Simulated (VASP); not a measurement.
# NiO2 (P-3m1) in VASP: notebook

The runs below take NiO2 through single point, with PBEsol.

All numbers are computed with VASP 6.6.1; they aren't measurements. Logs are shortened: lines on timing, memory, paths and dates and some standing lists are left out, and cuts for length are marked.

## 1. The cell of the first run

Symmetry: P-3m1, No. 164, trigonal system. The conventional cell has a = 2.862 Å, b = 2.862 Å, c = 4.704 Å, α = 90.00°, β = 90.00°, γ = 120.00°. Within 2.5 Å of Ni (site symmetry -3m) lie 6 O at 1.87 Å. Within 2.5 Å of O (site symmetry 3m) lie 3 Ni at 1.87 Å and 3 O at 2.42 Å.

## 2. Single point, PBEsol (11.13 Å³/atom, c/a of the conventional cell at fixed volume 1.6433)

INCAR

```
PREC = Accurate ; ENCUT = 700
EDIFF = 1E-6 ; ISMEAR = 0
SIGMA = 0.05 ; LREAL = False
LASPH = True ; NELM = 120
ALGO = Normal ; ISIF = 2
LWAVE = False ; LCHARG = False
GGA = PS ; NBANDS = 22
GGA_COMPAT = False
```

KPOINTS

```
Automatic mesh
0
Gamma
  12 12 6
```

POSCAR

```
NiO2
1.0
    2.8624235356      0.0000000000      0.0000000000
   -1.4312117678      2.4789314982      0.0000000000
    0.0000000000      0.0000000000      4.7038205961
Ni O
1 2
Direct
    0.0000000000      0.0000000000      0.5000000000
    0.6666666667      0.3333333333      0.6876599244
    0.3333333333      0.6666666667      0.3123400756
```

Potentials or basis: VASP PAW PBE potentials, release 64 (Ni_sv_GW, O).

Started as:

```bash
> cat potpaw_PBE.64/Ni_sv_GW/POTCAR potpaw_PBE.64/O/POTCAR > POTCAR
> mpirun -np 1 vasp_std > vasp.out
```

OUTCAR:

```text
PREC = Accurate
   ENCUT = 700
   EDIFF = 1E-6
   ISMEAR = 0
   LREAL = False
   LASPH = True
   NELM = 120
   ISIF = 2
   GGA = PS

 ion  position               nearest neighbor table
   1  0.000  0.000  0.500-   2 1.87   3 1.87   3 1.87   2 1.87   2 1.87   3 1.87
   2  0.667  0.333  0.688-   1 1.87   1 1.87   1 1.87
   3  0.333  0.667  0.312-   1 1.87   1 1.87   1 1.87

  LATTYP: Found a hexagonal cell.
 ALAT       =     2.8624235356
 C/A-ratio  =     1.6433000000

  Lattice vectors:

 A1 = (   2.8624235356,   0.0000000000,   0.0000000000)
 A2 = (  -1.4312117678,   2.4789314982,   0.0000000000)
 A3 = (   0.0000000000,   0.0000000000,   4.7038205961)

Analysis of symmetry for initial positions (statically):
=====================================================================
 Subroutine PRICEL returns:
 Original cell was already a primitive cell.

 Routine SETGRP: Setting up the symmetry group for a
 hexagonal supercell.

 Subroutine GETGRP returns: Found 12 space group operations
 (whereof 12 operations were pure point group operations)
 out of a pool of 24 trial point group operations.

The static configuration has the point symmetry D_3d.

Analysis of symmetry for dynamics (positions and initial velocities):
=====================================================================
 Subroutine PRICEL returns:
 Original cell was already a primitive cell.

 Routine SETGRP: Setting up the symmetry group for a
 hexagonal supercell.

 Subroutine GETGRP returns: Found 12 space group operations
 (whereof 12 operations were pure point group operations)
 out of a pool of 24 trial point group operations.

The dynamic configuration has the point symmetry D_3d.

 Subroutine INISYM returns: Found 12 space group operations
 (whereof 12 operations are pure point group operations),
 and found     1 'primitive' translations

----------------------------------------------------------------------------------------

                                     Primitive cell

  volume of cell :      33.3771

  direct lattice vectors                    reciprocal lattice vectors
     2.862423536  0.000000000  0.000000000     0.349354310  0.201699805  0.000000000
    -1.431211768  2.478931498  0.000000000     0.000000000  0.403399610  0.000000000
     0.000000000  0.000000000  4.703820596     0.000000000  0.000000000  0.212593142

  length of vectors
     2.862423536  2.862423536  4.703820596     0.403399610  0.403399610  0.212593142

  position of ions in fractional coordinates (direct lattice)
     0.000000000  0.000000000  0.500000000
     0.666666667  0.333333333  0.687659924
     0.333333333  0.666666667  0.312340076

  ion indices of the primitive-cell ions
   primitive index   ion index
                 1           1
                 2           2
                 3           3

----------------------------------------------------------------------------------------

 KPOINTS: Automatic mesh

Automatic generation of k-mesh.
 Grid dimensions read from file:
 generate k-points for:   12   12    6

 Generating k-lattice:

  Cartesian coordinates                     Fractional coordinates (reciprocal lattice)
     0.029112859  0.016808317  0.000000000     0.083333333 -0.000000000  0.000000000
     0.000000000  0.033616634  0.000000000     0.000000000  0.083333333  0.000000000
     0.000000000  0.000000000  0.035432190     0.000000000  0.000000000  0.166666667

  Length of vectors
     0.033616634  0.033616634  0.035432190

  Shift w.r.t. Gamma in fractional coordinates (k-lattice)
     0.000000000  0.000000000  0.000000000

 Subroutine IBZKPT returns following result:
 ===========================================

 Found    100 irreducible k-points:

 Following reciprocal coordinates:
            Coordinates               Weight
  0.000000  0.000000  0.000000      1.000000
  0.083333  0.000000  0.000000      6.000000
  0.166667  0.000000  0.000000      6.000000
  0.250000  0.000000  0.000000      6.000000
  0.333333  0.000000  0.000000      6.000000
  0.416667  0.000000  0.000000      6.000000
[... 16 lines left out ...]
  0.166667  0.000000  0.166667      6.000000
  0.000000  0.166667  0.166667      6.000000
 [... further k-points ...]
   k-points           NKPTS =    100   k-points in BZ     NKDIM =    100   number of bands    NBANDS=     22
   number of dos      NEDOS =    301   number of ions     NIONS =      3
   total plane-waves  NPLWV =  32928
   dimension x,y,z NGX =    28 NGY =   28 NGZ =   42
   dimension x,y,z NGXF=    56 NGYF=   56 NGZF=   84
   ions per type =               1   2
   NGX,Y,Z   is equivalent  to a cutoff of  16.26, 16.26, 14.84 a.u.
   NGXF,Y,Z  is equivalent  to a cutoff of  32.52, 32.52, 29.69 a.u.
 SYSTEM =  unknown system
   PREC   = accura    normal or accurate (medium, high low for compatibility)
   ISTART =      0    job   : 0-new  1-cont  2-samecut
   ICHARG =      2    charge: 1-file 2-atom 10-const
   ISPIN  =      1    spin polarized calculation?
   LNONCOLLINEAR =      F non collinear calculations
   LSORBIT =      F    spin-orbit coupling
   LASPH  =      T    aspherical Exc in radial PAW
   ENCUT  =  700.0 eV  51.45 Ry    7.17 a.u.   6.18  6.18 10.15*2*pi/ulx,y,z
   NELM   =    120;   NELMIN=  2; NELMDL= -5     # of ELM steps
   EDIFF  = 0.1E-05   stopping-criterion for ELM
   LREAL  =      F    real-space projection
   EDIFFG = 0.1E-04   stopping-criterion for IOM
   NSW    =      0    number of steps for IOM
   IBRION =     -1    ionic relax: 0-MD 1-quasi-New 2-CG
   NFREE  =      0    steps in history (QN), initial steepest desc. (CG)
   ISIF   =      2    stress and relaxation
   ISYM   =      2    0-nonsym 1-usesym 2-fastsym
   POTIM  = 0.5000    time-step for ionic-motion
   TEBEG  =    0.0;   TEEND  =   0.0 temperature during run
   PSTRESS=    0.0 pullay stress
   NELECT =      30.0000    total number of electrons
   NUPDOWN=      -1.0000    fix difference up-down
   EMIN   =  10.00;   EMAX   =-10.00  energy-range for DOS
   EFERMI =   0.00;   METHOD = LEGACY
   ISMEAR =     0;   SIGMA  =   0.05  broadening in eV -4-tet -1-fermi 0-gaus
   EFERMI_NEDOS =   21; number of points for ismear=-14 and -15
   IALGO  =     38    algorithm
   IMIX   =      4    mixing-type and parameters
     AMIX     =   0.40;   BMIX     =  1.00
     AMIX_MAG =   1.60;   BMIX_MAG =  1.00
  volume/ion in A,a.u.               =      11.13        75.08
  Fermi-wavevector in a.u.,A,eV,Ry     =   1.579909  2.985596 33.961690  2.496114
  Thomas-Fermi vector in A             =   2.680217
   LORBIT       =      0    0 simple, 1 ext, 2 COOP (PROOUT), +10 PAW based schemes
   GGA     = PS    functional components
   LHFCALC =     F    Hartree Fock is set to
   AEXX    =    0.0000 exact exchange contribution
   IVDW    =     0    specifies the selected vdW correction
   LEPSILON=     F    determine dielectric tensor
   LRPA    =     F    only Hartree local field effects (RPA)
 non-spin polarized calculation
 Gauss-broadening in eV      SIGMA  =   0.05
  energy-cutoff  :      700.00
  volume of cell :       33.38
 maximum number of plane-waves:      1420
 NGX is ok and might be reduce to    28
   NGX = 13   NGY = 13   NGZ = 21

 number of electron      30.0000003 magnetization

 Free energy of the ion-electron system (eV)
  ---------------------------------------------------
  ext. energy  EPLUGINS =         0.00000000
  ---------------------------------------------------
  free energy    TOTEN  =       -19.73069436 eV

  energy without entropy =      -19.73069436  energy(sigma->0) =      -19.73069436

 E-fermi :   2.1808     XC(G=0): -10.7574

 val. band max:        1.6361748674   @ k =   0.0833   0.0000   0.5000
 cond. band min:       2.5254145198   @ k =   0.3333   0.0000   0.3333
 fundamental gap:      0.8892396524
 Fermi energy:         2.1807594452

 k-point     1 :       0.0000    0.0000    0.0000
  band No.  band energies     occupation
      1    -102.3000      2.00000
      2     -62.9239      2.00000
      3     -62.9239      2.00000
      4     -62.5136      2.00000
      5     -18.0553      2.00000
      6     -15.3190      2.00000
[... 14 lines left out ...]
     21      20.3868      0.00000
     22      20.3868      0.00000

 k-point     2 :       0.0833    0.0000    0.0000
  band No.  band energies     occupation
      1    -102.2997      2.00000
      2     -62.9265      2.00000
      3     -62.9245      2.00000
      4     -62.5132      2.00000
      5     -17.9667      2.00000
      6     -15.3373      2.00000
[... 14 lines left out ...]
     21      19.7101      0.00000
     22      20.6199      0.00000

 k-point     3 :       0.1667    0.0000    0.0000
  band No.  band energies     occupation
      1    -102.2991      2.00000
      2     -62.9340      2.00000
      3     -62.9263      2.00000
      4     -62.5122      2.00000
      5     -17.7133      2.00000
      6     -15.3917      2.00000
[... 14 lines left out ...]
     21      18.4573      0.00000
     22      21.2814      0.00000

 k-point     4 :       0.2500    0.0000    0.0000
  band No.  band energies     occupation
      1    -102.2985      2.00000
      2     -62.9443      2.00000
      3     -62.9287      2.00000
      4     -62.5110      2.00000
      5     -17.3329      2.00000
      6     -15.4825      2.00000
[... 14 lines left out ...]
     21      17.3606      0.00000
     22      19.9326      0.00000

 k-point     5 :       0.3333    0.0000    0.0000
  band No.  band energies     occupation
      1    -102.2977      2.00000
      2     -62.9545      2.00000
      3     -62.9313      2.00000
      4     -62.5096      2.00000
      5     -16.8878      2.00000
      6     -15.6122      2.00000
[... 417 lines left out ...]
 k-point    22 :       0.0000    0.0833    0.1667
  band No.  band energies     occupation
      1    -102.2998      2.00000
      2     -62.9265      2.00000
      3     -62.9245      2.00000
      4     -62.5134      2.00000
      5     -17.9514      2.00000
      6     -15.3658      2.00000
[... 14 lines left out ...]
     21      19.7261      0.00000
     22      20.6170      0.00000

 k-point    23 :       0.1667    0.0000    0.1667
  band No.  band energies     occupation
      1    -102.2992      2.00000
      2     -62.9341      2.00000
      3     -62.9263      2.00000
      4     -62.5124      2.00000
      5     -17.6992      2.00000
      6     -15.4153      2.00000
[... 14 lines left out ...]
     21      18.4817      0.00000
     22      21.3276      0.00000

 k-point    24 :       0.0000    0.1667    0.1667
  band No.  band energies     occupation
      1    -102.2993      2.00000
      2     -62.9341      2.00000
      3     -62.9263      2.00000
      4     -62.5124      2.00000
      5     -17.6985      2.00000
      6     -15.4169      2.00000
[... 14 lines left out ...]
     21      18.4904      0.00000
     22      21.1469      0.00000

 [... further k-points ...]

------------------------ aborting loop because EDIFF is reached ----------------------------------------

  FORCE on cell =-STRESS in cart. coord.  units (eV):
  Direction    XX          YY          ZZ          XY          YZ          ZX
  --------------------------------------------------------------------------------------
  -------------------------------------------------------------------------------------
  Total       -1.6509038     -1.6509038      0.4331456      0.0000000      0.0000000     -0.0000000
  in kB      -79.2470662    -79.2470662     20.7919527      0.0000000      0.0000000     -0.0000000
  external PRESSURE =     -45.9007265 kB  Pullay stress =       0.0000000 kB

 VOLUME and BASIS-vectors are now :
 -----------------------------------------------------------------------------
  energy-cutoff  :      700.00
  volume of cell :       33.38
      direct lattice vectors                 reciprocal lattice vectors
     2.862423536  0.000000000  0.000000000     0.349354310  0.201699805  0.000000000
    -1.431211768  2.478931498  0.000000000     0.000000000  0.403399610  0.000000000
     0.000000000  0.000000000  4.703820596     0.000000000  0.000000000  0.212593142

 POSITION                                       TOTAL-FORCE (eV/Angst)
 -----------------------------------------------------------------------------------
      0.00000      0.00000      2.35191         0.000000      0.000000      0.000000
      1.43121      0.82631      3.23463        -0.000000     -0.000000      0.292734
     -0.00000      1.65262      1.46919        -0.000000      0.000000     -0.292734
 -----------------------------------------------------------------------------------
    total drift:                               -0.000000      0.000000      0.000000

  FREE ENERGIE OF THE ION-ELECTRON SYSTEM (eV)
  ---------------------------------------------------
  free  energy   TOTEN  =       -19.7306943609 eV

  energy  without entropy=      -19.7306943609  energy(sigma->0) =      -19.73069436
```

Run time: 2.1 min. Hardware: 1 thread of Intel Xeon Platinum 8259CL at 2.50GHz (Skylake/Cascade Lake), shared host; peak memory 0.27 GiB.

Results:

```
Free energy            : -19.7307 eV
Pressure               : -4.6 GPa
Largest force          : 0.293 eV/Å
Band gap on the k mesh : 0.89 eV (least direct gap 1.21 eV)
```

Forces on the atoms (eV/Å):
```
Ni   0.000  0.000  0.000
O    0.000  0.000  0.293
O    0.000  0.000 -0.293
```

Stress tensor (GPa, compression positive):
```
-7.92  0.00  0.00
 0.00 -7.92  0.00
 0.00  0.00  2.08
```

Caveat: the cell differs from its parent crystal (c/a of the conventional cell at fixed volume 1.6433); the stress differs along the axes, from -8 to 2 GPa; the PAW data sets were made with another functional, which shifts forces and pressure a little; the run has no spin polarisation.

(Continued in part 2 of 3.)
